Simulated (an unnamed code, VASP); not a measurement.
# ScAl4: VASP beside the unnamed code

File INCAR:

```
ALGO = Fast
EDIFF = 1E-7
ENCUT = 520
GGA = PE
ISIF = 2
ISMEAR = 0
LASPH = T
LCHARG = T
LELF = T
LREAL = Auto
LVHAR = T
LWAVE = F
NBANDS = 48
NELM = 80
PREC = Accurate
SIGMA = 0.1
```

File KPOINTS:

```
k-points
0
Gamma
  3 3 2
```

File POSCAR:

```
ScAl4
1.0
    7.0497436700      0.0000000000      0.0000000000
   -3.5248718400      6.1052571100      0.0000000000
    0.0000000000      0.0000000000     11.9905311800
Sc Al
3 12
Direct
    0.5000000000      0.0000000000      0.0000000000
    0.0000000000      0.5000000000      0.0000000000
    0.5000000000      0.5000000000      0.0000000000
    0.8090912200      0.1909087800      0.0000000000
    0.8090912200      0.6181824400      0.0000000000
    0.3818175600      0.1909087800      0.0000000000
    0.1909087800      0.8090912200      0.0000000000
    0.1909087800      0.3818175600      0.0000000000
    0.6181824400      0.8090912200      0.0000000000
    0.8111765000      0.1888235000      0.5000000000
    0.8111765000      0.6223529900      0.5000000000
    0.3776470100      0.1888235000      0.5000000000
    0.1888235000      0.8111765000      0.5000000000
    0.1888235000      0.3776470100      0.5000000000
    0.6223529900      0.8111765000      0.5000000000
```

Input for the unnamed code:

```yaml
crystal:
  lattice:
    - [7.04974367, 0.0, 0.0]
    - [-3.52487184, 6.10525711, 0.0]
    - [0.0, 0.0, 11.99053118]
  atoms:
    - { symbol: Sc, position: [0.5, 0.0, 0.0] }
    - { symbol: Sc, position: [0.0, 0.5, 0.0] }
    - { symbol: Sc, position: [0.5, 0.5, 0.0] }
    - { symbol: Al, position: [0.80909122, 0.19090878, 0.0] }
    - { symbol: Al, position: [0.80909122, 0.61818244, 0.0] }
    - { symbol: Al, position: [0.38181756, 0.19090878, 0.0] }
    - { symbol: Al, position: [0.19090878, 0.80909122, 0.0] }
    - { symbol: Al, position: [0.19090878, 0.38181756, 0.0] }
    - { symbol: Al, position: [0.61818244, 0.80909122, 0.0] }
    - { symbol: Al, position: [0.8111765, 0.1888235, 0.5] }
    - { symbol: Al, position: [0.8111765, 0.62235299, 0.5] }
    - { symbol: Al, position: [0.37764701, 0.1888235, 0.5] }
    - { symbol: Al, position: [0.1888235, 0.8111765, 0.5] }
    - { symbol: Al, position: [0.1888235, 0.37764701, 0.5] }
    - { symbol: Al, position: [0.62235299, 0.8111765, 0.5] }
basis:
  ecutwfc: 420
kpoints:
  mp_grid: { grid: [3, 3, 2] }
hamiltonian:
  xc: pbe
scf:
  occupations: { method: gaussian, width: 0.1 }
  lower_state_search: "off"
output:
  forces: true
  stress: true
  eigenvalues: true
```

Alike in both runs: task single point; functional PBE; k mesh 3 × 3 × 2; occupations gaussian, width 0.1 eV; no spin polarisation.

|  | VASP | unnamed code |
| --- | --- | --- |
| version | VASP 6.6.1 | unnamed code |
| potentials or method | VASP PAW PBE potentials, release 64 (Sc_sv, Al) | scalar-relativistic, plane waves, PAW |
| plane-wave cutoff (eV) | 520 | 420 |
| valence electrons in the cell | 69 | 69 |

```csv
,VASP,unnamed code,unnamed code less VASP
gap on the k mesh at the Fermi level (eV),none,none,-
pressure (GPa),26.6,26.4,-0.19
"traceless stress, the component that is largest in VASP (GPa)",-26.78,-26.58,+0.207
rms of the force components (eV/Å),2.543,2.539,-0.0047
```

Atom by atom the forces differ by 0.005 eV/Å (rms over components). A gap of «none» marks a metal or a gap that the smearing closes. With one functional, cell and mesh, what is left measures potentials, basis and numerics.

How long it took:

|  | VASP | unnamed code |
| --- | --- | --- |
| wall time | not given | 12 s |
| run on | 1 core | 1 thread |
| processor | Intel Xeon 8259CL | Arm Neoverse V2 |
| launch command | `mpirun -np 1 vasp_std > vasp.out` | `dft run input.yaml --threads 1 --pin off --max-ram 2560MiB --backend cpu --events-out ev --progress --plain --runs-dir out` |

Each time is that of a single run on a host shared with other jobs, which can slow it. A time includes anything else that the run computed. The unnamed code was a development build.
